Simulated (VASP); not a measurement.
The system is PbO.

```xyz
4
Lattice="3.8041 0.0000 0.0000 0.0000 5.8525 0.0000 0.0000 0.0000 5.8525" Properties=species:S:1:pos:R:3 pbc="T T T"
Pb    0.0000    4.3893    0.0000
Pb    1.9020    1.4631    2.9262
O     0.0000    2.6043    1.7850
O     1.9020    3.2481    4.7112
```

This cell differs from its parent crystal: atoms taken out.

- Program: VASP 6.6.1
- Task: relaxation of cell and atoms
- Functional: PBE
- Potentials or basis: VASP PAW PBE potentials, release 64 (Pb_d, O)
- Cutoff: 600 eV
- k mesh: 4 × 4 × 4
- Occupations: gaussian, width 0.1 eV
- Spin: no spin polarisation

At the start: pressure -9.7 GPa; volume 32.57 Å³/atom.

Task: How do energy, volume and symmetry change on relaxing?

Result: Over 65 steps the energy falls by 468.6 meV/atom and the volume is 22.59 Å³/atom (-30.6 %); space group Pmn2_1 (No. 31, to 0.1 Å) before, P4/nmm (No. 129, to 0.1 Å).

Step by step:
```tsv
step	energy change (eV)	largest force (eV/Å)	pressure (GPa)	volume (Å³)
1	0.0000	3.0369	-9.71	130.30
3	-1.5207	0.4484	-0.29	102.55
5	-1.5544	0.1339	0.23	101.32
7	-1.5583	0.0925	-0.28	101.88
9	-1.5605	0.0621	-0.19	101.74
11	-1.5648	0.1054	-0.06	101.39
13	-1.5666	0.0586	0.15	100.95
15	-1.5690	0.1372	-0.23	101.40
17	-1.5716	0.0975	0.00	101.23
19	-1.5736	0.0802	0.33	101.08
21	-1.5824	0.1242	0.10	102.02
23	-1.5701	0.8012	-2.52	105.75
25	-1.5952	0.4056	-0.96	103.94
27	-1.5987	0.4219	-1.06	104.08
29	-1.6039	0.5526	-1.79	104.69
31	-1.6256	0.3195	-1.37	103.20
33	-1.6478	0.1826	0.41	101.01
35	-1.6644	0.1800	0.02	101.19
37	-1.6825	0.1981	-0.41	100.79
39	-1.6991	0.5382	0.90	95.29
41	-1.7079	0.3695	0.35	96.70
43	-1.7502	0.3967	-0.59	94.32
45	-1.6980	1.2044	-1.05	83.21
47	-1.8180	0.6896	-1.65	87.87
49	-1.8290	0.5842	-1.29	87.63
51	-1.8433	0.4481	-0.48	86.31
53	-1.8597	0.1347	0.72	86.15
55	-1.8659	0.0789	0.04	87.59
57	-1.8689	0.0323	0.05	88.02
59	-1.8714	0.0658	-0.08	89.15
61	-1.8725	0.1100	-0.24	89.81
63	-1.8732	0.0277	0.46	90.35
65	-1.8743	0.0342	0.15	90.37
```

Final structure:
```
Pb O
1.0
     4.06633    0.00000    0.00000
     0.00000    5.51459    0.00000
     0.00000    0.00000    4.02998
Pb O
2 2
Direct
  0.00000 0.71685 0.90165
  0.50000 0.28315 0.40165
  0.00000 0.49804 0.40335
  0.50000 0.50196 0.90335
```

Caveat: the cell differs from its parent crystal (atoms taken out); the volume moved by over 15 % at a fixed basis, so the end points are rough.

Run time: the PBE cell relaxation behind this (4 atoms in its input) took 85 min on one MPI rank of virtual AMD Turin. Launch command: `mpirun -np 1 vasp_std > vasp.out`. The host was shared with other jobs, which can slow a run.
